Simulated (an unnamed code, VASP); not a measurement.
Two plane-wave programs on CdTeH2

```
CELL_PARAMETERS angstrom
4.67955 0.00000 0.00000
-2.33977 4.05261 0.00000
0.00000 0.00000 18.52995
ATOMIC_POSITIONS crystal
Cd 0.33333 0.66667 0.24447
Te 0.66667 0.33333 0.21587
H 0.92715 0.07285 0.33783
H 0.07285 0.92715 0.33783
```

Alike in both runs: task single point; functional PBE; dispersion D3(BJ); k mesh 6 × 6 × 1; occupations gaussian, width 0.05 eV; no spin polarisation.

|  | VASP | unnamed code |
| --- | --- | --- |
| version | VASP 6.6.1 | unnamed code |
| potentials or method | VASP PAW PBE potentials, release 64 (Cd, Te, H), cutoff 400 eV | scalar-relativistic, plane waves, PAW |
| valence electrons in the cell | 20 | 38 |

```csv
,VASP,unnamed code,unnamed code less VASP
gap on the k mesh at the Fermi level (eV),1.47,1.48,+0.007
least direct gap on the mesh (eV),1.47,1.48,+0.007
rms of the force components (eV/Å),1.710,1.707,-0.0029
```

Atom by atom the forces differ by 0.004 eV/Å (rms over components). VASP's potentials hold 20 valence electrons a cell and the unnamed code's 38, so a difference there can come from the potentials and not from the codes.

Spin-orbit coupling is off throughout.

Cost of the runs:

|  | VASP | unnamed code |
| --- | --- | --- |
| wall time | not given | 11 s |
| run on | 1 core | 1 thread |
| processor | Intel Xeon Platinum 8488C (Sapphire Rapids) | Intel Xeon Platinum 8259CL (Skylake/Cascade Lake) |
| launch command | `mpirun -np 1 vasp_std > vasp.out` | `dft run input.yaml --threads 1 --pin off --max-ram 3072MiB --backend cpu --events-out ev --progress --plain --runs-dir out` |

Each run was timed once on a host shared with other jobs, which can slow it. A run may also have computed things that aren't shown. The unnamed code was a development build. These times show the scale of the cost.
